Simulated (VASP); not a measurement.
# AgBiTeSe (C2/m) in VASP: notebook, part 2 of 2

VASP 6.6.1. Earlier steps stand in the parts before.

## (5) Single point, PBEsol

Input file INCAR:

```
SYSTEM = AgBiTeSe
PREC = Accurate ; ENCUT = 520
EDIFF = 1E-6 ; ISMEAR = -1
SIGMA = 0.05 ; LREAL = .FALSE.
LASPH = .TRUE. ; NELM = 100
ALGO = Normal ; ISIF = 2
LWAVE = .FALSE. ; LCHARG = .FALSE.
GGA = PS ; NBANDS = 27
```

Input file KPOINTS:

```
Automatic mesh
0
G
  6 6 4
  0 0 0
```

Input file POSCAR:

```
AgBiTeSe
1.0
    4.2021930000      0.0210109650      0.0210109650
    0.0210109650      4.2021930000      0.0210109650
    0.0314612500      0.0314612500      6.2922500000
Ag Bi Te Se
1 1 1 1
Direct
    0.0000000000      0.0000000000      0.0000000000
    0.5000000000      0.5000000000      0.5000000000
    0.5000000000      0.5000000000      0.0000000000
    0.0000000000      0.0000000000      0.5000000000
```

Potentials or basis: VASP PAW PBE potentials, release 64 (Ag, Bi_d, Te, Se).

On the command line:

```console
> cat potpaw_PBE.64/Ag/POTCAR potpaw_PBE.64/Bi_d/POTCAR potpaw_PBE.64/Te/POTCAR potpaw_PBE.64/Se/POTCAR > POTCAR
> mpirun -np 1 vasp_std > vasp.out
```

OUTCAR:

```text
SYSTEM = AgBiTeSe
   PREC = Accurate
   ENCUT = 520
   EDIFF = 1E-6
   ISMEAR = -1
   LREAL = .FALSE.
   LASPH = .TRUE.
   NELM = 100
   ISIF = 2
   GGA = PS

 ion  position               nearest neighbor table
   1  0.000  0.000  0.000-   3 2.96   3 2.96   3 2.99   3 2.99   4 3.15   4 3.15
   2  0.500  0.500  0.500-   4 2.96   4 2.96   4 2.99   4 2.99   3 3.15   3 3.15
   3  0.500  0.500  0.000-   1 2.96   1 2.96   1 2.99   1 2.99   2 3.15   2 3.15
   4  0.000  0.000  0.500-   2 2.96   2 2.96   2 2.99   2 2.99   1 3.15   1 3.15

  LATTYP: Found a base centered monoclinic cell.
 ALAT       =     5.9726601529
 B/A-ratio  =     0.9900252466
 C/A-ratio  =     1.0535351323
 COS(beta)  =    -0.0141062544

  Lattice vectors:

 A1 = (  -4.2021930000,  -0.0210109650,  -0.0210109650)
 A2 = (  -0.0210109650,  -4.2021930000,  -0.0210109650)
 A3 = (   0.0314612500,   0.0314612500,   6.2922500000)

Analysis of symmetry for initial positions (statically):
=====================================================================
 Subroutine PRICEL returns:
 Original cell was already a primitive cell.

 Routine SETGRP: Setting up the symmetry group for a
 base centered monoclinic supercell.

 Subroutine GETGRP returns: Found  4 space group operations
 (whereof  4 operations were pure point group operations)
 out of a pool of  4 trial point group operations.

The static configuration has the point symmetry C_2h.

Analysis of symmetry for dynamics (positions and initial velocities):
=====================================================================
 Subroutine PRICEL returns:
 Original cell was already a primitive cell.

 Routine SETGRP: Setting up the symmetry group for a
 base centered monoclinic supercell.

 Subroutine GETGRP returns: Found  4 space group operations
 (whereof  4 operations were pure point group operations)
 out of a pool of  4 trial point group operations.

The dynamic configuration has the point symmetry C_2h.

[... 113 lines left out ...]
   NELECT =      38.0000    total number of electrons
   NUPDOWN=      -1.0000    fix difference up-down
   EMIN   =  10.00;   EMAX   =-10.00  energy-range for DOS
   EFERMI =   0.00;   METHOD = LEGACY
   ISMEAR =    -1;   SIGMA  =   0.05  broadening in eV -4-tet -1-fermi 0-gaus
   EFERMI_NEDOS =   21; number of points for ismear=-14 and -15
   IALGO  =     38    algorithm
   IMIX   =      4    mixing-type and parameters
     AMIX     =   0.40;   BMIX     =  1.00
     AMIX_MAG =   1.60;   BMIX_MAG =  1.00
  volume/ion in A,a.u.               =      27.78       187.44
  Fermi-wavevector in a.u.,A,eV,Ry     =   1.144882  2.163514 17.833913  1.310756
  Thomas-Fermi vector in A             =   2.281573
   LORBIT       =      0    0 simple, 1 ext, 2 COOP (PROOUT), +10 PAW based schemes
   GGA     = PS    functional components
   LHFCALC =     F    Hartree Fock is set to
   AEXX    =    0.0000 exact exchange contribution
   IVDW    =     0    specifies the selected vdW correction
   LEPSILON=     F    determine dielectric tensor
   LRPA    =     F    only Hartree local field effects (RPA)
 non-spin polarized calculation
  energy-cutoff  :      520.00
  volume of cell :      111.10
 maximum number of plane-waves:      3008
   NGX = 15   NGY = 15   NGZ = 23

 number of electron      38.0000006 magnetization

 Free energy of the ion-electron system (eV)
  ---------------------------------------------------
  ext. energy  EPLUGINS =         0.00000000
  ---------------------------------------------------
  free energy    TOTEN  =       -15.42932124 eV

  energy without entropy =      -15.42177807  energy(sigma->0) =      -15.42554966

 E-fermi :   5.7121     XC(G=0):  -9.9735

 val. band max:        5.6224474854   @ k =   0.5000   0.0000   0.5000
 cond. band min:       5.7853840865   @ k =   0.3333   0.0000  -0.0000
 fundamental gap:      0.1629366012
 Fermi energy:         5.7121439910

 k-point     1 :       0.0000    0.0000    0.0000
  band No.  band energies     occupation
      1     -17.6500      2.00000
      2     -17.6367      2.00000
      3     -17.5958      2.00000
      4     -17.5790      2.00000
      5     -17.5759      2.00000
      6      -8.5415      2.00000
[... 709 lines left out ...]
     26      11.6062      0.00000
     27      12.3092      0.00000

 [... further k-points ...]
[... 5 lines left out ...]
  --------------------------------------------------------------------------------------
  -------------------------------------------------------------------------------------
  Total       -2.8399795     -2.8399795     -1.1043635     -0.3377743     -0.0861029     -0.0861030
  in kB      -40.9543734    -40.9543734    -15.9256488     -4.8709283     -1.2416611     -1.2416613
  external PRESSURE =     -32.6114652 kB  Pullay stress =       0.0000000 kB

 VOLUME and BASIS-vectors are now :
 -----------------------------------------------------------------------------
  energy-cutoff  :      520.00
  volume of cell :      111.10
      direct lattice vectors                 reciprocal lattice vectors
     4.202193000  0.021010965  0.021010965     0.237982823 -0.001183994 -0.001183994
     0.021010965  4.202193000  0.021010965    -0.001183994  0.237982823 -0.001183994
     0.031461250  0.031461250  6.292250000    -0.000790714 -0.000790714  0.158933570

 POSITION                                       TOTAL-FORCE (eV/Angst)
 -----------------------------------------------------------------------------------
      0.00000      0.00000      0.00000         0.000000     -0.000000      0.000000
      2.12733      2.12733      3.16714        -0.000000      0.000000      0.000000
      2.11160      2.11160      0.02101         0.000000     -0.000000      0.000000
      0.01573      0.01573      3.14613         0.000000     -0.000000      0.000000
 -----------------------------------------------------------------------------------
    total drift:                                0.000000      0.000000     -0.000000

  FREE ENERGIE OF THE ION-ELECTRON SYSTEM (eV)
  ---------------------------------------------------
  free  energy   TOTEN  =       -15.4293212433 eV

  energy  without entropy=      -15.4217780722  energy(sigma->0) =      -15.42554966
```

OSZICAR:

```text
N       E                     dE             d eps       ncg     rms          rms(c)
DAV:   1     0.309642579358E+03    0.30964E+03   -0.17542E+04  2546   0.138E+03
DAV:   2     0.121614495345E+02   -0.29748E+03   -0.28723E+03  2660   0.344E+02
DAV:   3    -0.150083618847E+02   -0.27170E+02   -0.26654E+02  3188   0.110E+02
DAV:   4    -0.159167347292E+02   -0.90837E+00   -0.90434E+00  2938   0.208E+01
DAV:   5    -0.159456478049E+02   -0.28913E-01   -0.28911E-01  3494   0.378E+00    0.678E+00
DAV:   6    -0.154274477584E+02    0.51820E+00   -0.12554E+00  3135   0.110E+01    0.495E+00
DAV:   7    -0.154340502000E+02   -0.66024E-02   -0.29403E-01  2865   0.256E+00    0.206E+00
DAV:   8    -0.154296404668E+02    0.44097E-02   -0.18201E-02  2869   0.836E-01    0.715E-01
DAV:   9    -0.154293007282E+02    0.33974E-03   -0.28834E-03  2912   0.312E-01    0.789E-02
DAV:  10    -0.154293037212E+02   -0.29930E-05   -0.29198E-04  2951   0.120E-01    0.509E-02
DAV:  11    -0.154293231366E+02   -0.19415E-04   -0.75763E-05  2918   0.562E-02    0.919E-03
DAV:  12    -0.154293213953E+02    0.17413E-05   -0.84527E-06  2974   0.192E-02    0.520E-03
DAV:  13    -0.154293212433E+02    0.15192E-06   -0.11222E-06  1786   0.557E-03
   1 F= -.15429321E+02 E0= -.15425550E+02  d E =-.754317E-02
```

stdout:

```text
POSCAR found type information on POSCAR AgBiTeSe
 POSCAR found :  4 types and       4 ions
 scaLAPACK will be used
 -----------------------------------------------------------------------------
|                                                                             |
|                                                                             |
|     You enforced a specific xc type in the INCAR file but a different       |
|     I HOPE YOU KNOW WHAT YOU ARE DOING!                                     |
|                                                                             |
 -----------------------------------------------------------------------------

 LDA part: xc-table for (Slater+PW92), standard interpolation
 POSCAR, INCAR and KPOINTS ok, starting setup
 FFT: planning ... GRIDC
 FFT: planning ... GRID_SOFT
 FFT: planning ... GRID
 WAVECAR not read
 entering main loop
```

Run time: 39 s. Hardware: 1 thread of Intel Xeon 6975P-C (Granite Rapids), shared host; peak memory 0.32 GiB.

Results:

```
Free energy            : -15.4293 eV
Pressure               : -3.3 GPa
Band gap on the k mesh : zero (band 19 reaches 5.97 eV, above the bottom of band 20 at 5.37 eV)
```

Stress tensor (GPa, compression positive):
```
-4.10 -0.49 -0.12
-0.49 -4.10 -0.12
-0.12 -0.12 -1.59
```

Caveat: the PAW data sets were made with another functional, which shifts forces and pressure a little; spin-orbit coupling is left out, which moves the levels of the heavy elements.

## (6) Summary

| cell | gap on the mesh (eV) | pressure (GPa) |
| --- | --- | --- |
| a = 4.202, b = 4.202, c = 6.292 Å, angles 90.2°, 4 atoms | none | -3.3 |
| a = 4.202, b = 4.202, c = 6.292 Å, angles 89.8°, 4 atoms | none | -3.3 |
| a = 4.202, b = 4.202, c = 6.292 Å, angles 89.6°, 4 atoms | none | -3.3 |
| a = 4.202, b = 4.202, c = 6.292 Å, angles 89.4°, 4 atoms | none | -3.3 |

Alike in all rows: task single point; level PBEsol; potentials or basis VASP PAW PBE potentials, release 64 (Ag, Bi_d, Te, Se); no spin polarisation; k mesh 6 × 6 × 4; cutoff (eV) 520; smearing fermi-dirac 0.05 eV.

Caveats: the PAW data sets were made with another functional, which shifts forces and pressure a little; spin-orbit coupling is left out, which moves the levels of the heavy elements.

Absolute energies hang on the potentials; compare differences alone.
